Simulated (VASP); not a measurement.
Write the native input for VASP 6.6.1 that does the following.

- Task: single point
- Functional: PBE
- Potentials or basis: VASP PAW PBE potentials, release 64 (Ta_pv, Te)
- Cutoff: 500 eV
- k mesh: 10 × 10 × 10
- Occupations: fermi-dirac, width 0.05 eV
- Spin: no spin polarisation
- Dipole correction: no
- Further INCAR settings: ALGO = Normal; EDIFF = 1e-06; NBANDS = 16

The structure of TaTe lies in POSCAR:

```
TaTe
1.0
    3.6169455900      0.0000000000      0.0000000000
    0.0000000000      3.6169455900      0.0000000000
    0.0000000000      0.0000000000      3.6169455900
Ta Te
1 1
Direct
   -0.0055980000      0.0032170000     -0.0009000000
    0.5081290000      0.5077520000      0.4998350000
```

One way to write it, as run:

INCAR

```
SYSTEM = TaTe
PREC     = Accurate       ! precision mode
ENCUT    = 500            ! plane-wave cutoff, eV
EDIFF    = 1E-6           ! SCF threshold, eV
ISMEAR   = -1             ! smearing method
SIGMA    = 0.05           ! smearing width, eV
LREAL    = .FALSE.        ! projectors in reciprocal space
LASPH    = .TRUE.         ! aspherical terms in the spheres
NELM     = 120            ! most SCF steps
ALGO     = Normal         ! electronic algorithm
ISIF     = 2              ! what is computed and relaxed
LWAVE    = .FALSE.        ! write WAVECAR
LCHARG   = .FALSE.        ! write CHGCAR
GGA      = PE             ! functional
NBANDS   = 16             ! bands
GGA_COMPAT= .FALSE.
```

KPOINTS

```
regular mesh
0
G
  10 10 10
  0 0 0
```

Potentials or basis: VASP PAW PBE potentials, release 64 (Ta_pv, Te).

Run with:

```sh
$ cat potpaw_PBE.64/Ta_pv/POTCAR potpaw_PBE.64/Te/POTCAR > POTCAR
$ mpirun -np 1 vasp_std > vasp.out
```

Results of the run:

```yaml
Pressure: -16.2 GPa
Largest_force: 0.027 eV/Å
```

It took 2.2 min on 1 thread of Intel(R) Xeon(R) 6975P-C (Granite Rapids) (shared host), peak memory 0.46 GiB.
